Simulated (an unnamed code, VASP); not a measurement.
# AlAs in VASP and in the unnamed code

File INCAR:

```
PREC     = Accurate       # precision mode
ENCUT    = 500            # plane-wave cutoff, eV
EDIFF    = 1E-6           # SCF threshold, eV
ISMEAR   = 0              # smearing method
SIGMA    = 0.1            # smearing width, eV
LREAL    = F              # projectors in reciprocal space
LASPH    = T              # aspherical terms in the spheres
NELM     = 120            # most SCF steps
ALGO     = Normal         # electronic algorithm
ISIF     = 2              # what is computed and relaxed
LWAVE    = F              # write WAVECAR
LCHARG   = T              # write CHGCAR
LELF     = T              # ELF
LVHAR    = T            
NBANDS   = 11             # bands
GGA_COMPAT= F
```

The input KPOINTS:

```
regular mesh
0
Gamma
  6 6 6
```

Contents of POSCAR:

```
AlAs
1.0
    0.0000000000      2.8400000000      2.8400000000
    2.8400000000      0.0000000000      2.8400000000
    2.8400000000      2.8400000000      0.0000000000
Al As
1 1
Direct
    0.0000000000      0.0000000000      0.0000000000
    0.2500000000      0.2500000000      0.2500000000
```

Input for the unnamed code:

```yaml
crystal:
  lattice:
    - [0.0, 2.84, 2.84]
    - [2.84, 0.0, 2.84]
    - [2.84, 2.84, 0.0]
  atoms:
    - { symbol: Al, position: [0.0, 0.0, 0.0] }
    - { symbol: As, position: [0.25, 0.25, 0.25] }
basis:
  ecutwfc: 420
kpoints:
  mp_grid: { grid: [6, 6, 6] }
hamiltonian:
  xc: lda
  pseudopotentials: { kind: paw, paw: { folder: soft_1 } }
scf:
  occupations: { method: gaussian, width: 0.1 }
output:
  forces: true
  stress: true
  eigenvalues: true
```

Alike in both runs: task single point; functional LDA; k mesh 6 × 6 × 6; occupations gaussian, width 0.1 eV; no spin polarisation.

```csv
,VASP,unnamed code
version,VASP 6.6.1,unnamed code
potentials or method,"VASP PAW LDA potentials, release 64 (Al, As), cutoff 500 eV","scalar-relativistic, plane waves, PAW"
valence electrons in the cell,8,18
```

|  | VASP | unnamed code | unnamed code less VASP |
| --- | --- | --- | --- |
| gap on the k mesh at the Fermi level (eV) | 1.35 | 1.36 | +0.013 |
| least direct gap on the mesh (eV) | 1.80 | 1.77 | -0.033 |
| pressure (GPa) | -1.6 | -1.9 | -0.32 |

LDA's correlation is that of Perdew and Zunger in VASP and of Perdew and Wang (1992) in the unnamed code. VASP's potentials hold 8 valence electrons a cell and the unnamed code's 18, so a difference there can come from the potentials and not from the codes.

Cost of the runs:

- unnamed code: 1.7 s of wall time on 4 threads of an AMD EPYC 7R13 (Zen 3), started by `dft run input.yaml --threads 4 --pin off --max-ram 10240MiB --backend cpu --events-out ev --progress --plain --runs-dir out`.

Each run was timed once on a host shared with other jobs, which can slow it. A time includes anything else that the run computed. The unnamed code was a development build. These times show the scale of the cost.
